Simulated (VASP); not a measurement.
# Ge (Fd-3m) in VASP: a series of runs, part 2 of 2

VASP 6.6.1. Earlier steps stand in the parts before.

### Step 3. Elastic constants, LDA

Contents of INCAR:

```
SYSTEM = Ge
  PREC = Accurate
  ENCUT = 500
  EDIFF = 1E-8
  ISMEAR = 0
  SIGMA = 0.1
  LREAL = .False.
  LASPH = .True.
  NELM = 120
  ALGO = Normal
  ISIF = 3
  LWAVE = .False.
  LCHARG = .True.
  NBANDS = 21
  IBRION = 6
  NFREE = 2
  POTIM = 0.015
  NSW = 1
  GGA_COMPAT = .False.
```

Contents of KPOINTS:

```
regular mesh
0
Gamma
  6 6 6
  0 0 0
```

Contents of POSCAR:

```
Ge
1.0
    0.0000000000      2.8289100000      2.8289100000
    2.8289100000      0.0000000000      2.8289100000
    2.8289100000      2.8289100000      0.0000000000
Ge
2
Direct
    0.7500000000      0.7500000000      0.7500000000
    0.5000000000      0.5000000000      0.5000000000
```

Potentials or basis: VASP PAW LDA potentials, release 64 (Ge_d).

The run is started by

```
$ cat potpaw_LDA.64/Ge_d/POTCAR > POTCAR
$ mpirun -np 1 vasp_std > vasp.out
```

OUTCAR:

```text
SYSTEM = Ge
   PREC = Accurate
   ENCUT = 500
   EDIFF = 1E-8
   ISMEAR = 0
   LREAL = .False.
   LASPH = .True.
   NELM = 120
   ISIF = 3
   IBRION = 6
   NFREE = 2
   POTIM = 0.015
   NSW = 1

 ion  position               nearest neighbor table
   1  0.750  0.750  0.750-   2 2.45   2 2.45   2 2.45   2 2.45
   2  0.500  0.500  0.500-   1 2.45   1 2.45   1 2.45   1 2.45

  LATTYP: Found a face centered cubic cell.
 ALAT       =     5.6578200000

  Lattice vectors:

 A1 = (   0.0000000000,   2.8289100000,   2.8289100000)
 A2 = (   2.8289100000,   0.0000000000,   2.8289100000)
 A3 = (   2.8289100000,   2.8289100000,   0.0000000000)

Analysis of symmetry for initial positions (statically):
=====================================================================
 Subroutine PRICEL returns:
 Original cell was already a primitive cell.

 Routine SETGRP: Setting up the symmetry group for a
 face centered cubic supercell.

 Subroutine GETGRP returns: Found 48 space group operations
 (whereof 24 operations were pure point group operations)
 out of a pool of 48 trial point group operations.

The static configuration has the point symmetry T_d .
 The point group associated with its full space group is O_h .

Analysis of symmetry for dynamics (positions and initial velocities):
=====================================================================
 Subroutine PRICEL returns:
 Original cell was already a primitive cell.

 Routine SETGRP: Setting up the symmetry group for a
 face centered cubic supercell.

 Subroutine GETGRP returns: Found 48 space group operations
 (whereof 24 operations were pure point group operations)
 out of a pool of 48 trial point group operations.

The dynamic configuration has the point symmetry T_d .
 The point group associated with its full space group is O_h .

 Subroutine INISYM returns: Found 48 space group operations
 (whereof 24 operations are pure point group operations),
 and found     1 'primitive' translations

----------------------------------------------------------------------------------------

                                     Primitive cell

  volume of cell :      45.2780

  direct lattice vectors                    reciprocal lattice vectors
     0.000000000  2.828910000  2.828910000    -0.176746521  0.176746521  0.176746521
     2.828910000  0.000000000  2.828910000     0.176746521 -0.176746521  0.176746521
     2.828910000  2.828910000  0.000000000     0.176746521  0.176746521 -0.176746521

  length of vectors
     4.000682889  4.000682889  4.000682889     0.306133954  0.306133954  0.306133954
[... 231 lines left out ...]

 number of electron      28.0000020 magnetization

------------------------ aborting loop because EDIFF is reached ----------------------------------------
[... 67 lines left out ...]
--------------------------------------- Ionic step       15  -------------------------------------------

 number of electron      28.0000019 magnetization

 Free energy of the ion-electron system (eV)
  ---------------------------------------------------
  ext. energy  EPLUGINS =         0.00000000
  ---------------------------------------------------
  free energy    TOTEN  =       -10.34127066 eV

  energy without entropy =      -10.34001847  energy(sigma->0) =      -10.34064456

 E-fermi :   4.7230     XC(G=0): -10.2845

 val. band max:        4.6650859212   @ k =   0.0000   0.0000   0.0000
 cond. band min:       4.7334261916   @ k =   0.0000   0.0000   0.0000
 fundamental gap:      0.0683402703
 Fermi energy:         4.7230166966

 k-point     1 :       0.0000    0.0000    0.0000
  band No.  band energies     occupation
      1     -20.2061      2.00000
      2     -20.2034      2.00000
      3     -20.2004      2.00000
      4     -20.1667      2.00000
      5     -20.1667      2.00000
      6     -19.9583      2.00000
[... 565 lines left out ...]
     20      15.6204      0.00000
     21      15.9253      0.00000

 [... further k-points ...]

------------------------ aborting loop because EDIFF is reached ----------------------------------------

  FORCE on cell =-STRESS in cart. coord.  units (eV):
  Direction    XX          YY          ZZ          XY          YZ          ZX
  --------------------------------------------------------------------------------------
  -------------------------------------------------------------------------------------
  Total       -0.3196964     -0.3164689     -0.3164689      0.0000000      0.1318207      0.0000000
  in kB      -11.3125598    -11.1983566    -11.1983566      0.0000000      4.6645174      0.0000000
  external PRESSURE =     -11.2364243 kB  Pullay stress =       0.0000000 kB
[... 17 lines left out ...]
  FREE ENERGIE OF THE ION-ELECTRON SYSTEM (eV)
  ---------------------------------------------------
  free  energy   TOTEN  =       -10.3412706590 eV

  energy  without entropy=      -10.3400184703  energy(sigma->0) =      -10.34064456

 INTERNAL STRAIN TENSORS FROM STRAINED CELLS
 ============================================

 INTERNAL STRAIN TENSOR FOR ION    1 for displacements in x,y,z  (eV/Angst):
          X           Y           Z          XY          YZ          ZX
  --------------------------------------------------------------------------------
  x    -0.00000     0.00000     0.00000     0.00000    -8.77151     0.00000
  y    -0.00000    -0.00000     0.00000     0.00000     0.00000    -8.76945
  z    -0.00000    -0.00000    -0.00000    -8.77022    -0.00000     0.00000

 INTERNAL STRAIN TENSORS FROM DISPLACED ATOMS
 ============================================

 INTERNAL STRAIN TENSOR FOR ION    1 for displacements in x,y,z  (eV/Angst):
          X           Y           Z          XY          YZ          ZX
  --------------------------------------------------------------------------------
  x    -0.00000     0.00000     0.00000     0.00000    -8.79111     0.00000
  y    -0.00000    -0.00000    -0.00000     0.00000     0.00000    -8.79111
  z     0.00000     0.00000    -0.00000    -8.79111     0.00000     0.00000

 INTERNAL STRAIN TENSOR FOR ION    2 for displacements in x,y,z  (eV/Angst):
          X           Y           Z          XY          YZ          ZX
  --------------------------------------------------------------------------------
  x     0.00000    -0.00000    -0.00000     0.00000     8.79111     0.00000
  y     0.00000     0.00000     0.00000     0.00000     0.00000     8.79111
  z    -0.00000    -0.00000     0.00000     8.79111     0.00000     0.00000

 Eigenvectors and eigenvalues of the dynamical matrix
 ----------------------------------------------------

   1 f  =    7.878055 THz    49.499282 2PiTHz  262.783640 cm-1    32.581004 meV
             X         Y         Z           dx          dy          dz
      4.243365  4.243365  4.243365    -0.164262   -0.687763    0.000000
      2.828910  2.828910  2.828910     0.164262    0.687763    0.000000
[... 16 lines left out ...]
   5 f  =    0.000000 THz     0.000000 2PiTHz    0.000000 cm-1     0.000000 meV
             X         Y         Z           dx          dy          dz
      4.243365  4.243365  4.243365     0.000000   -0.000000    0.707107
      2.828910  2.828910  2.828910    -0.000000    0.000000    0.707107

   6 f/i=    0.000000 THz     0.000000 2PiTHz    0.000001 cm-1     0.000000 meV
             X         Y         Z           dx          dy          dz
      4.243365  4.243365  4.243365    -0.500000    0.500000    0.000000
      2.828910  2.828910  2.828910    -0.500000    0.500000    0.000000

--------------------------------------------------------------------------------------------------------

 ELASTIC MODULI CONTR FROM IONIC RELAXATION (kBar)
 Direction    XX          YY          ZZ          XY          YZ          ZX
 --------------------------------------------------------------------------------
 XX          -0.0000      0.0000      0.0000      0.0000     -0.0000     -0.0000
 YY           0.0000     -0.0000     -0.0000      0.0000      0.0000     -0.0000
 ZZ           0.0000     -0.0000     -0.0000     -0.0000      0.0000     -0.0000
 XY           0.0000      0.0000     -0.0000   -296.6246     -0.0000      0.0000
 YZ          -0.0000      0.0000      0.0000     -0.0000   -296.6246      0.0000
 ZX          -0.0000     -0.0000     -0.0000      0.0000      0.0000   -296.6246
 --------------------------------------------------------------------------------

 TOTAL ELASTIC MODULI (kBar)
 Direction    XX          YY          ZZ          XY          YZ          ZX
 --------------------------------------------------------------------------------
 XX        1104.5938    431.7012    431.7012      0.0000     -0.0000     -0.0000
 YY         431.7012   1104.5938    431.7012      0.0000      0.0000     -0.0000
 ZZ         431.7012    431.7012   1104.5938     -0.0000      0.0000     -0.0000
 XY           0.0000      0.0000     -0.0000    432.6023     -0.0000      0.0000
 YZ          -0.0000      0.0000      0.0000     -0.0000    432.6023      0.0000
 ZX          -0.0000     -0.0000     -0.0000      0.0000      0.0000    432.6023
 --------------------------------------------------------------------------------
```

stdout:

```text
POSCAR found type information on POSCAR Ge
 POSCAR found :  1 types and       2 ions
 scaLAPACK will be used
 LDA part: xc-table for (Slater(with rela. corr.)+CA(PZ))
 , standard interpolation
 POSCAR, INCAR and KPOINTS ok, starting setup
 FFT: planning ... GRIDC
 FFT: planning ... GRID_SOFT
 FFT: planning ... GRID
 WAVECAR not read
 entering main loop
 Found     1 degrees of freedom:
 Adding 6 more for cell shape distortion
 Finite differences POTIM= 0.01500 DOF=   7
 bond charge predicted
 Finite differences progress:
 bond charge predicted
 Finite differences progress:
 bond charge predicted
 Finite differences progress:
 bond charge predicted
 Finite differences progress:
 bond charge predicted
 Finite differences progress:
 bond charge predicted
 Finite differences progress:
 bond charge predicted
 Finite differences progress:
 bond charge predicted
 Finite differences progress:
 bond charge predicted
 Finite differences progress:
 bond charge predicted
 Finite differences progress:
 bond charge predicted
 Finite differences progress:
 bond charge predicted
 Finite differences progress:
 bond charge predicted
 Finite differences progress:
 bond charge predicted
 Finite differences progress:
```

Wall time 4 min (1 thread of Intel Xeon 6975P-C (Granite Rapids), shared host); peak memory 0.21 GiB.

What came out:

| Quantity | Value |
| --- | --- |
| Elastic constants C11, C12, C44 | 109, 42, 43 GPa |
| Voigt bulk modulus | 64 GPa |
| Highest phonon frequency at Γ | 263 cm⁻¹ |

Phonon frequencies in cm⁻¹ (negative: imaginary):
| q point | frequencies |
| --- | --- |
| (0.000, 0.000, 0.000) | 0 0 0 263 263 263 |

Elastic tensor in Voigt notation (GPa, in the Cartesian axes of the cell as first typed):
```
109  42  42   0   0   0
 42 109  42   0   0   0
 42  42 109   0   0   0
  0   0   0  43   0   0
  0   0   0   0  43   0
  0   0   0   0   0  43
```

Clamped-ion elastic tensor (GPa):
```
109  42  42   0   0   0
 42 109  42   0   0   0
 42  42 109   0   0   0
  0   0   0  73   0   0
  0   0   0   0  73   0
  0   0   0   0   0  73
```

Note on the elastic constants: the cell is under a tension of 1.1 GPa (a pressure of −1.1 GPa), the mean of the first three numbers on OUTCAR's first "in kB" line. That line isn't among those quoted here. VASP's IBRION = 6 tables leave the pressure out of the nine constants of the upper-left block (C11, C12, …, C33). This is a convention, and it matters only for a stressed cell: the moduli and the test of stability need the slopes of stress against strain, which include it. So 1.1 GPa was taken from those nine, and the others, such as C44, are unchanged. That makes C11 109 GPa in place of 110, and the Voigt bulk modulus 64 GPa in place of 66. The table in the OUTCAR excerpt is as VASP printed it.

Caveat: the cell is under stress, which shifts elastic constants.

### Step 4. Electric field gradients, revPBE+D4, non-collinear spin, zero start, spin-orbit coupling

Contents of INCAR:

```
SYSTEM = Ge
PREC = Accurate
ENCUT = 520
EDIFF = 1E-8
ISMEAR = 1
SIGMA = 0.1
LREAL = .False.
LASPH = .True.
NELM = 150
ALGO = Normal
ISIF = 2
LWAVE = .False.
LCHARG = .False.
LNONCOLLINEAR = .True.
MAGMOM = 0 0 0 0 0 0
LORBIT = 11
LSORBIT = .True.
GGA_COMPAT = .False.
LORBMOM = .True.
GGA = RE
IVDW = 13
LEFG = .True.
NBANDS = 40
```

Contents of KPOINTS:

```
Automatic mesh
0
Gamma
  8 8 8
  0 0 0
```

Contents of POSCAR:

```
Ge
1.0
    0.0000000000      2.8289100000      2.8289100000
    2.8289100000      0.0000000000      2.8289100000
    2.8289100000      2.8289100000      0.0000000000
Ge
2
Direct
    0.2500000000      0.2500000000      0.2500000000
    0.0000000000      0.0000000000      0.0000000000
```

Potentials or basis: VASP PAW PBE potentials, release 64 (Ge_d).

The run is started by

```
$ cat potpaw_PBE.64/Ge_d/POTCAR > POTCAR
$ mpirun -np 1 vasp_ncl > vasp.out
```

OUTCAR:

```text
SYSTEM = Ge
   PREC = Accurate
   ENCUT = 520
   EDIFF = 1E-8
   ISMEAR = 1
   LREAL = .False.
   LASPH = .True.
   NELM = 150
   ISIF = 2
   LNONCOLLINEAR = .True.
   LORBIT = 11
   LSORBIT = .True.
   GGA = RE
   IVDW = 13

 ion  position               nearest neighbor table
   1  0.250  0.250  0.250-   2 2.45   2 2.45   2 2.45   2 2.45
   2  0.000  0.000  0.000-   1 2.45   1 2.45   1 2.45   1 2.45

  LATTYP: Found a face centered cubic cell.
 ALAT       =     5.6578200000

  Lattice vectors:

 A1 = (   0.0000000000,   2.8289100000,   2.8289100000)
 A2 = (   2.8289100000,   0.0000000000,   2.8289100000)
 A3 = (   2.8289100000,   2.8289100000,   0.0000000000)

Analysis of symmetry for initial positions (statically):
=====================================================================
 Subroutine PRICEL returns:
 Original cell was already a primitive cell.

 Routine SETGRP: Setting up the symmetry group for a
 face centered cubic supercell.

 Subroutine GETGRP returns: Found 48 space group operations
 (whereof 24 operations were pure point group operations)
 out of a pool of 48 trial point group operations.

The static configuration has the point symmetry T_d .
 The point group associated with its full space group is O_h .
[... 1333 lines left out ...]
     0.0000000     0.0000000     0.0000000     0.0000000     0.0000000     0.0000000     0.0000000
     0.0000000     0.0000000     0.0000000     0.0000000     0.0000000     0.0000000     0.0000000
     0.0000000     0.0000000     0.0000000     0.0000000     0.0000000     0.0000000     0.0000000
     0.0000000     0.0000000     0.0000000     0.0000000     0.0000000     0.0000000     0.0000000

 Ion:    2  E_soc:     -0.0180879
 l=   1
     0.0000000    -0.0020654    -0.0020654
    -0.0020654     0.0000000    -0.0020654
    -0.0020654    -0.0020654     0.0000000
 l=   2
     0.0000000    -0.0001901     0.0000000    -0.0001901    -0.0007591
    -0.0001901     0.0000000    -0.0005693    -0.0001901    -0.0001898
     0.0000000    -0.0005693     0.0000000    -0.0005693     0.0000000
    -0.0001901    -0.0001901    -0.0005693     0.0000000    -0.0001898
    -0.0007591    -0.0001898     0.0000000    -0.0001898     0.0000000
 l=   3
     0.0000000     0.0000000     0.0000000     0.0000000     0.0000000     0.0000000     0.0000000
     0.0000000     0.0000000     0.0000000     0.0000000     0.0000000     0.0000000     0.0000000
     0.0000000     0.0000000     0.0000000     0.0000000     0.0000000     0.0000000     0.0000000
     0.0000000     0.0000000     0.0000000     0.0000000     0.0000000     0.0000000     0.0000000
     0.0000000     0.0000000     0.0000000     0.0000000     0.0000000     0.0000000     0.0000000
     0.0000000     0.0000000     0.0000000     0.0000000     0.0000000     0.0000000     0.0000000
     0.0000000     0.0000000     0.0000000     0.0000000     0.0000000     0.0000000     0.0000000

 total charge

# of ion       s       p       d       tot
------------------------------------------
    1        1.129   1.271  10.024  12.424
    2        1.129   1.271  10.024  12.424
--------------------------------------------------
tot          2.258   2.543  20.048  24.848

 magnetization (x)

# of ion       s       p       d       tot
------------------------------------------
    1        0.000   0.000   0.000   0.000
    2        0.000  -0.000   0.000   0.000
--------------------------------------------------
tot          0.000  -0.000   0.000   0.000

 magnetization (y)

# of ion       s       p       d       tot
------------------------------------------
    1       -0.000   0.000   0.000  -0.000
    2       -0.000  -0.000   0.000  -0.000
--------------------------------------------------
tot         -0.000  -0.000   0.000  -0.000

 magnetization (z)

# of ion       s       p       d       tot
------------------------------------------
    1        0.000   0.000   0.000   0.000
    2        0.000  -0.000  -0.000  -0.000
--------------------------------------------------
tot          0.000   0.000  -0.000   0.000
```

stdout:

```text
POSCAR found type information on POSCAR Ge
 POSCAR found :  1 types and       2 ions
 scaLAPACK will be used
 -----------------------------------------------------------------------------
|                                                                             |
|                                                                             |
|     You enforced a specific xc type in the INCAR file but a different       |
|     I HOPE YOU KNOW WHAT YOU ARE DOING!                                     |
|                                                                             |
 -----------------------------------------------------------------------------

 LDA part: xc-table for (Slater+PW92), standard interpolation
 POSCAR, INCAR and KPOINTS ok, starting setup
 FFT: planning ... GRIDC
 FFT: planning ... GRID_SOFT
 FFT: planning ... GRID
 WAVECAR not read
 entering main loop
ion   1

ion   2
```

Run time: 2.1 min. Hardware: 1 thread of Intel Xeon Platinum 8259CL at 2.50GHz (Skylake/Cascade Lake), shared host; peak memory 0.31 GiB.

What came out:

* Free energy: -9.5068 eV
* Pressure: 0.8 GPa
* Net moment: 0.00 μB per cell
* Largest electric field gradient by atom: zero within the noise of the run
* Valence electrons inside the program's atomic spheres: Ge 12.42
* Dispersion energy per atom: -0.540 eV

Moments on the atoms (μB; x, y, z):
```
Ge  0.00 0.00 0.00
Ge  0.00 0.00 0.00
```

Caveat: the PAW data sets were made with another functional, which shifts forces and pressure a little.
